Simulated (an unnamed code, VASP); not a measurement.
# InP in VASP and in the unnamed code

```
In P
1.0
    -0.09224    2.95016    2.95016
     2.95016   -0.09224    2.95016
     2.95016    2.95016   -0.09224
In P
1 1
Direct
  0.99760 0.99760 0.99760
  0.25240 0.25240 0.25240
```

Change from the starting cell: epitaxial_111 strain +3.0%.

Alike in both runs: task single point; functional PBE; k mesh 8 × 8 × 8; occupations fermi-dirac, width 0.02 eV; no spin polarisation.

|  | VASP | unnamed code |
| --- | --- | --- |
| version | VASP 6.6.1 | unnamed code |
| potentials or method | VASP PAW PBE potentials, release 64 (In_d, P) | plane waves, PAW |
| plane-wave cutoff (eV) | 520 | 420 |
| valence electrons in the cell | 18 | 18 |

|  | VASP | unnamed code | unnamed code less VASP |
| --- | --- | --- | --- |
| pressure (GPa) | -1.0 | -0.9 | +0.05 |
| traceless stress, the component that is largest in VASP (GPa) | 1.24 | 1.24 | +0.001 |
| rms of the force components (eV/Å) | 0.009 | 0.010 | +0.0008 |

Atom by atom the forces differ by 0.001 eV/Å (rms over components).

Run times:

|  | VASP | unnamed code |
| --- | --- | --- |
| wall time | not given | 2 s |
| run on | 1 core | 2 threads |
| processor | Intel Xeon 8259CL | AMD EPYC 7R13 (Zen 3) |
| launch command | `mpirun -np 1 vasp_std > vasp.out` | `dft run input.yaml --threads 2 --pin off --max-ram 29491MiB --backend cpu --events-out ev --progress --plain --runs-dir out` |

Each run was timed once on a host shared with other jobs, which can slow it. A run may also have computed things that aren't shown. The unnamed code was a development build. These times show the scale of the cost.
